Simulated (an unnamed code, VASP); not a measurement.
## CoSi16 in VASP and in the unnamed code

```
CELL_PARAMETERS angstrom
0.00000 5.47009 -5.47009
5.47009 5.47009 0.00000
5.47009 0.00000 -5.47009
ATOMIC_POSITIONS crystal
Si 0.12500 0.12500 0.12500
Si 0.12500 0.62500 0.12500
Si 0.62500 0.12500 0.12500
Si 0.62500 0.62500 0.12500
Si 0.12500 0.12500 0.62500
Si 0.12500 0.62500 0.62500
Si 0.62500 0.12500 0.62500
Si 0.62500 0.62500 0.62500
Si 0.25000 0.75000 0.25000
Si 0.25000 0.25000 0.25000
Si 0.75000 0.75000 0.25000
Si 0.75000 0.25000 0.25000
Si 0.25000 0.75000 0.75000
Si 0.25000 0.25000 0.75000
Si 0.75000 0.75000 0.75000
Si 0.75000 0.25000 0.75000
Co 0.98399 0.00919 0.01553
```

Alike in both runs: task relaxation of the atoms; functional PBE; k mesh 2 × 2 × 2; occupations gaussian, width 0.02 eV; collinear spin.

|  | VASP | unnamed code |
| --- | --- | --- |
| version | VASP 6.6.1 | unnamed code |
| potentials or method | VASP PAW PBE potentials, release 64 (Si, Co) | scalar-relativistic, plane waves, PAW |
| plane-wave cutoff (eV) | 520 | 420 |
| valence electrons in the cell | 73 | 81 |

|  | VASP | unnamed code | unnamed code less VASP |
| --- | --- | --- | --- |
| gap on the k mesh at the Fermi level, each at its own relaxed structure (eV) | none | none | - |
| net moment per atom (μB) | 0.07 | 0.07 | 0.000 |

A gap of «none» marks a metal or a gap that the smearing closes. VASP's potentials hold 73 valence electrons a cell and the unnamed code's 81, so a difference there can come from the potentials and not from the codes.

The k mesh is coarse, so the values compare programs but aren't converged.

Cost of the runs:

- unnamed code: 43 s of wall time on 8 threads of an Intel Xeon Platinum 8259CL (Skylake/Cascade Lake), started by `dft run input.yaml --threads 8 --pin off --max-ram 20480MiB --backend cpu --events-out ev --progress --plain --runs-dir out`.

Each time is that of a single run on a host shared with other jobs, which can slow it. The unnamed code's time covers its whole relaxation, of 12 steps. The unnamed code was a development build.
